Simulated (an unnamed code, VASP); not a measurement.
## Ag3O4: VASP beside the unnamed code

```
Ag O
1.0
     4.47131    0.00000    0.00000
     0.00000    4.47131    0.00000
     0.00000    0.00000    4.47131
Ag O
3 4
Cartesian
  2.2357 2.2357 0.0000
  0.0000 2.2357 2.2357
  2.2357 0.0000 2.2357
  2.2357 2.2357 2.2357
  2.2357 0.0000 0.0000
  0.0000 2.2357 0.0000
  0.0000 0.0000 2.2357
```

Change from the starting cell: species swapped into the W3N4 type (Pm-3m, No. 221).

Alike in both runs: functional PBE; k mesh 8 × 8 × 8; occupations gaussian, width 0.1 eV; no spin polarisation.

The unnamed code relaxed the structure, and its values are those at the end. VASP's run is a single point on that final structure, the one shown.

|  | VASP | unnamed code |
| --- | --- | --- |
| version | VASP 6.6.1 | unnamed code |
| potentials or method | VASP PAW PBE potentials, release 64 (Ag, O), cutoff 520 eV | scalar-relativistic, plane waves, PAW |
| valence electrons in the cell | 57 | 81 |

The unnamed code gave:

```
gap on the k mesh at the Fermi level (eV) : none
pressure (GPa)                            : 0.0
```

Question: What did VASP give for the same quantities?

Answer: gap on the k mesh at the Fermi level (eV): none; pressure (GPa): -0.2.

A gap of «none» marks a metal or a gap that the smearing closes. VASP's potentials hold 57 valence electrons a cell and the unnamed code's 81, so a difference there can come from the potentials and not from the codes.

Run times:

|  | VASP | unnamed code |
| --- | --- | --- |
| wall time | not given | 34 s |
| run on | 1 core | 1 thread |
| processor | Intel Xeon 6975P-C (Granite Rapids) | Arm Neoverse V2 |
| launch command | `mpirun -np 1 vasp_std > vasp.out` | `dft run input.yaml --threads 1 --pin off --max-ram 2048MiB --backend cpu --events-out ev --progress --plain --runs-dir out` |

Each time is that of a single run on a shared host, so it is rough. The unnamed code's time covers its whole relaxation, of 5 steps. The unnamed code was a development build.
